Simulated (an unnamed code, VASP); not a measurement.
**One calculation of Co, two programs**

```
Co
1.0
     2.47056    0.00000    0.00000
    -1.23528    2.13957    0.00000
     0.00000    0.00000    8.08823
Co
4
Direct
  0.66667 0.33333 0.75000
  0.00000 0.00000 0.50000
  0.33333 0.66667 0.25000
  0.00000 0.00000 0.00000
```

Alike in both runs: task single point; functional PBE; k mesh 12 × 12 × 4; occupations gaussian, width 0.019 eV; collinear spin.

|  | VASP | unnamed code |
| --- | --- | --- |
| version | VASP 6.6.1 | unnamed code |
| potentials or method | VASP PAW PBE potentials, release 64 (Co_sv) | unnamed-code PAW |
| plane-wave cutoff (eV) | 690 | 420 |
| valence electrons in the cell | 68 | 68 |

|  | VASP | unnamed code | unnamed code less VASP |
| --- | --- | --- | --- |
| gap on the k mesh at the Fermi level (eV) | none | none | - |
| pressure (GPa) | 3.3 | 4.7 | +1.38 |
| traceless stress, the component that is largest in VASP (GPa) | -3.13 | -3.13 | -0.002 |
| net moment per atom (μB) | 1.65 | 1.66 | +0.002 |
| size of the moment on the site where the two differ most (μB) | 1.70 | 1.71 | +0.008 |

Site moments also hang on the region over which each program counts them. A gap of «none» marks a metal or a gap that the smearing closes. With one functional, cell and mesh, what is left measures potentials, basis and numerics.

Cost of the runs:

- unnamed code: 4.4 s of wall time on 2 threads of an AMD EPYC 9R45 (Zen 5), started by `dft run input.yaml --threads 2 --pin off --max-ram 5632MiB --backend cpu --events-out ev --progress --plain --runs-dir out`.

Each time is that of a single run on a host shared with other jobs, which can slow it. A run may also have computed things that aren't shown. The unnamed code was a development build.
